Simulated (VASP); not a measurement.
# NaI: single point with r2SCAN

Crystal: NaI.

```xyz
2
Lattice="0.0000 3.2748 3.2748 3.2748 0.0000 3.2748 3.2748 3.2748 0.0000" Properties=species:S:1:pos:R:3 pbc="T T T"
Na    0.0000    0.0000    0.0000
I     3.2748    3.2748    3.2748
```

```yaml
Program: VASP 6.6.1
Task: single point
Functional: r2SCAN
Potentials_or_basis: VASP PAW PBE potentials, release 64 (Na_pv, I)
Cutoff: 550 eV
k_mesh: 7 × 7 × 7
Occupations: fermi-dirac, width 0.014 eV
Spin: no spin polarisation
```

The pressure is -0.7 GPa and the band gap on the k mesh is 4.33 eV.

Levels at points of the mesh, in eV from the valence-band top:
| k point | band 3 | band 4 | band 5 | band 6 | band 7 | band 8 | band 9 | band 10 | band 11 | band 12 |
| --- | --- | --- | --- | --- | --- | --- | --- | --- | --- | --- |
| (0.00, 0.00, 0.00) | -23.29 | -11.26 | 0.00 | 0.00 | 0.00 | 4.33 | 8.47 | 8.47 | 8.47 | 10.27 |

Run time: 72 s on 1 thread of Intel Xeon 8481C, with other jobs on the host, peak memory 0.22 GiB.

Caveat: the PAW data sets were made with another functional, which shifts forces and pressure a little; spin-orbit coupling is left out, which moves the levels of the heavy elements. r2SCAN opens gaps a little over a GGA but as a rule still falls short of measured ones.
